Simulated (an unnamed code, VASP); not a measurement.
## Two plane-wave programs on BaCu

```xyz
4
Lattice="4.3565 0.0000 0.0000 -2.1782 3.7728 0.0000 0.0000 0.0000 24.2148" Properties=species:S:1:pos:R:3 pbc="T T T"
Ba    2.1782    1.2576   10.0000
Ba    2.1782    1.2576   14.2148
Cu    0.0000    2.5152   12.1074
Cu    0.0000    0.0000   12.1074
```

Alike in both runs: functional PBE; dispersion D3(BJ); k mesh 9 × 9 × 1; occupations gaussian, width 0.05 eV; no spin polarisation.

The unnamed code relaxed the structure, and its values are those at the end. VASP's run is a single point on that final structure, the one shown.

```csv
,VASP,unnamed code
version,VASP 6.6.1,unnamed code
potentials or method,"VASP PAW PBE potentials, release 64 (Ba_sv, Cu_sv_GW)","scalar-relativistic, plane waves, PAW"
plane-wave cutoff (eV),610,420
valence electrons in the cell,58,58
```

The unnamed code gave:

| Quantity | Value |
| --- | --- |
| rms of the force components (eV/Å) | 0.005 |

Q: What did VASP give for the same quantities?

A: rms of the force components (eV/Å): 0.039.

Spin-orbit coupling is off throughout.

Time and hardware:

|  | unnamed code | VASP |
| --- | --- | --- |
| wall time | 37 s | not given |
| run on | 1 thread | 1 core |
| processor | Arm Neoverse V1 | AMD EPYC 7R13 (Zen 3) |
| launch command | `dft run input.yaml --threads 1 --pin off --max-ram 2211MiB --backend cpu --events-out ev --progress --plain --runs-dir out` | `mpirun -np 1 vasp_std > vasp.out` |

Each run was timed once on a host shared with other jobs, which can slow it. The unnamed code's time covers its whole relaxation, of 2 steps. The unnamed code was a development build. These times show the scale of the cost.
